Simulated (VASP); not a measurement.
**C: relaxation of the atoms with PBE**

System: C, a slab with vacuum.

```
CELL_PARAMETERS angstrom
2.52550 0.00000 0.00000
0.00000 2.52550 0.00000
0.00000 0.00000 18.46449
ATOMIC_POSITIONS crystal
C 0.00000 0.00000 0.37911
C 0.00000 0.50000 0.42746
C 0.50000 0.50000 0.47582
C 0.50000 0.00000 0.52418
C 0.00000 0.00000 0.57254
C 0.00000 0.50000 0.62089
```

```json
{
 "Program": "VASP 6.6.1",
 "Task": "relaxation of the atoms",
 "Functional": "PBE",
 "Potentials or basis": "VASP PAW PBE potentials, release 64 (C)",
 "Cutoff": "520 eV",
 "k mesh": "10 × 10 × 1",
 "Occupations": "gaussian, width 0.03 eV",
 "Spin": "no spin polarisation",
 "Dipole correction": "yes",
 "Further INCAR settings": "ALGO = Normal; EDIFF = 1e-07; NELMDL = -8; IBRION = 2; EDIFFG = -0.01; NSW = 80"
}
```

```json
{
 "Energy gained by relaxing": "45.3 meV/atom",
 "Ionic steps": "10",
 "Band gap on the k mesh": "zero (bands 12 and 13 overlap by 0.76 eV)"
}
```

Step by step:
| step | energy change (eV) | largest force (eV/Å) | pressure (GPa) |
| --- | --- | --- | --- |
| 1 | 0.0000 | 2.4376 | -5.87 |
| 2 | -0.0049 | 2.4757 | -0.90 |
| 3 | -0.2596 | 0.2660 | -3.97 |
| 4 | -0.2596 | 0.2820 | -3.92 |
| 5 | -0.2679 | 0.2031 | -3.40 |
| 6 | -0.2709 | 0.1324 | -2.85 |
| 7 | -0.2696 | 0.2703 | -2.90 |
| 8 | -0.2716 | 0.0200 | -2.87 |
| 9 | -0.2716 | 0.0250 | -2.90 |
| 10 | -0.2716 | 0.0009 | -2.89 |

Final structure:
```xyz
6
Lattice="2.5255 0.0000 0.0000 0.0000 2.5255 0.0000 0.0000 0.0000 18.4645" Properties=species:S:1:pos:R:3 pbc="T T T"
C     0.0000    0.0000    7.0786
C     0.0000    1.2627    7.8567
C     1.2627    1.2627    8.8010
C     1.2627    0.0000    9.6635
C     0.0000    0.0000   10.6078
C     0.0000    1.2627   11.3859
```

Levels at points of the mesh, in eV from the Fermi level:
| k point | band 8 | band 9 | band 10 | band 11 | band 12 | band 13 | band 14 | band 15 | band 16 |
| --- | --- | --- | --- | --- | --- | --- | --- | --- | --- |
| (0.00, 0.00, 0.00) | -4.54 | -3.10 | -2.10 | -0.80 | 0.36 | 2.29 | 4.43 | 4.63 | 4.83 |
| (0.50, 0.00, 0.00) | -3.73 | -3.64 | -3.61 | -1.51 | -0.07 | 0.27 | 1.00 | 7.70 | 8.71 |
| (0.00, 0.50, 0.00) | -5.51 | -2.81 | -2.81 | -1.31 | -1.31 | 3.86 | 3.86 | 8.48 | 8.48 |
| (0.50, 0.50, 0.00) | -7.69 | -6.99 | -6.99 | -1.87 | -1.87 | -0.25 | -0.25 | 7.14 | 7.14 |

Run time: 14 min on 1 thread of Intel Xeon 8259CL (shared host), peak memory 0.25 GiB.
